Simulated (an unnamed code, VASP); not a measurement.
# GaP in VASP and in the unnamed code

```
CELL_PARAMETERS angstrom
3.89332 0.00000 0.00000
0.00000 5.50598 0.00000
0.00000 0.00000 17.94670
ATOMIC_POSITIONS crystal
Ga 0.00000 0.83765 0.48421
Ga 0.50000 0.33765 0.51579
P 0.50000 0.66235 0.43469
P 0.00000 0.16235 0.56531
```

Alike in both runs: functional PBE; k mesh 8 × 6 × 1; occupations fermi-dirac, width 0.02 eV; no spin polarisation.

The unnamed code relaxed the structure, and its values are those at the end. VASP's run is a single point on that final structure, the one shown.

```csv
,VASP,unnamed code
version,VASP 6.6.1,unnamed code
potentials or method,"VASP PAW PBE potentials, release 64 (Ga_d, P), cutoff 520 eV","all-electron LAPW, scalar-relativistic"
```

The unnamed code gave:

```
gap on the k mesh at the Fermi level (eV) : 1.98
```

Problem. Which values does VASP return?

Solution. gap on the k mesh at the Fermi level (eV): 1.97.

The unnamed code ran all-electron here, and VASP with PAW potentials.

Run times:

- unnamed code: 195 s of wall time on 1 thread of an Intel Xeon Platinum 8488C (Sapphire Rapids), started by `dft run input.yaml --threads 1 --pin off --max-ram 3584MiB --backend cpu --events-out ev --progress --plain --runs-dir out`.

Each run was timed once on a host shared with other jobs, which can slow it. The unnamed code's time covers its whole relaxation, of 2 steps. The unnamed code was a development build.
